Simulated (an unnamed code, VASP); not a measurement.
# One calculation of SrC2, two programs

```
Sr C
1.0
    -2.05481    2.05481    3.39071
     2.05481   -2.05481    3.39071
     2.05481    2.05481   -3.39071
Sr C
1 2
Direct
  0.00000 0.00000 0.00000
  0.40749 0.40749 0.00000
  0.59251 0.59251 0.00000
```

Alike in both runs: task single point; functional LDA; k mesh 12 × 12 × 12; occupations fermi-dirac, width 0.05 eV; no spin polarisation.

```csv
,VASP,unnamed code
version,VASP 6.6.1,unnamed code
potentials or method,"VASP PAW LDA potentials, release 64 (Sr_sv, C), cutoff 520 eV","all-electron LAPW, scalar-relativistic"
```

```tsv
	VASP	unnamed code	unnamed code less VASP
pressure (GPa)	-3.2	-3.6	-0.34
traceless stress, the component that is largest in VASP (GPa)	0.25	-0.03	-0.275
rms of the force components (eV/Å)	0.040	0.006	-0.0340
```

LDA's correlation is that of Perdew and Zunger in VASP and of Perdew and Wang (1992) in the unnamed code. Atom by atom the forces differ by 0.045 eV/Å (rms over components). The unnamed code ran all-electron here, and VASP with PAW potentials.

Time and hardware:

- unnamed code: 202 s of wall time on 1 thread of an Arm Neoverse V2, started by `dft run input.yaml --threads 1 --pin off --max-ram 3072MiB --backend cpu --events-out ev --progress --plain --runs-dir out`.

Each run was timed once on a host shared with other jobs, which can slow it. A run may also have computed things that aren't shown. The unnamed code was a development build.
